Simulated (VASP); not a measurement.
Here is a VASP 6.6.1 calculation.

The input INCAR:

```
ALGO = Normal
EDIFF = 1E-6
ENCUT = 520
GGA = PE
ISIF = 2
ISMEAR = -1
LASPH = True
LCHARG = False
LREAL = False
LWAVE = False
NBANDS = 11
NELM = 80
PREC = Accurate
SIGMA = 0.1
```

The input KPOINTS:

```
k-points
0
Gamma
  25 25 25
```

Contents of POSCAR:

```
Ni
1.0
    0.0000000000      1.7803709779      1.7803709779
    1.7803709779      0.0000000000      1.7803709779
    1.7803709779      1.7803709779      0.0000000000
Ni
1
Direct
    0.0000000000      0.0000000000      0.0000000000
```

Potentials or basis: VASP PAW PBE potentials, release 64 (Ni).

Launch:

```console
$ cat potpaw_PBE.64/Ni/POTCAR > POTCAR
$ mpirun -np 1 vasp_std > vasp.out
```

Problem. What does it give for the band gap on the k mesh?

Solution. Zero (band 5 reaches 8.83 eV, above the bottom of band 6 at 7.92 eV).

Problem. Predict the pressure.

Solution. -7.0 GPa.

Caveat: the run has no spin polarisation. Spin polarisation is off, so any magnetic state and its effect on volume and gap are missing.

Time and hardware: the PBE single point behind this took 20 s (wall time) on one MPI rank of Intel Xeon 6975P-C (Granite Rapids). The host was shared, so the time is rough.
